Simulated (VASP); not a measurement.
Set up this calculation in VASP 6.6.1, as the native input.

| Quantity | Value |
| --- | --- |
| Task | single point |
| Functional | PBE |
| Potentials or basis | VASP PAW PBE potentials, release 64 (Pb_d, Se) |
| Cutoff | 500 eV |
| k mesh | 10 × 10 × 10 |
| Occupations | gaussian, width 0.02 eV |
| Spin | no spin polarisation |
| Dipole correction | no |
| Further INCAR settings | ALGO = Normal; EDIFF = 1e-06; NBANDS = 17 |

The structure of PbSe lies in POSCAR:

```
PbSe
1.0
    0.0000000000      3.1088963719      3.1088963719
    3.1088963719      0.0000000000      3.1088963719
    3.1088963719      3.1088963719      0.0000000000
Pb Se
1 1
Direct
    0.0000000000      0.0000000000      0.0000000000
    0.5000000000      0.5000000000      0.5000000000
```

The input as run:

INCAR

```
ALGO = Normal ; EDIFF = 1E-6
ENCUT = 500 ; GGA = PE
GGA_COMPAT = False ; ISIF = 2
ISMEAR = 0 ; LASPH = True
LCHARG = False ; LREAL = False
LWAVE = False ; NBANDS = 17
NELM = 120 ; PREC = Accurate
SIGMA = 0.02
```

KPOINTS

```
k-points
0
Gamma
  10 10 10
```

Potentials or basis: VASP PAW PBE potentials, release 64 (Pb_d, Se).

The run is started by

```sh
$ cat potpaw_PBE.64/Pb_d/POTCAR potpaw_PBE.64/Se/POTCAR > POTCAR
$ mpirun -np 1 vasp_std > vasp.out
```

It gave:

```yaml
Pressure: 0.0 GPa
Band_gap_on_the_k_mesh: 0.44 eV
```

Caveat: spin-orbit coupling is left out, which moves the levels of the heavy elements.

It took 18 s on 1 thread of Intel Xeon 8481C (shared host), peak memory 0.2 GiB.
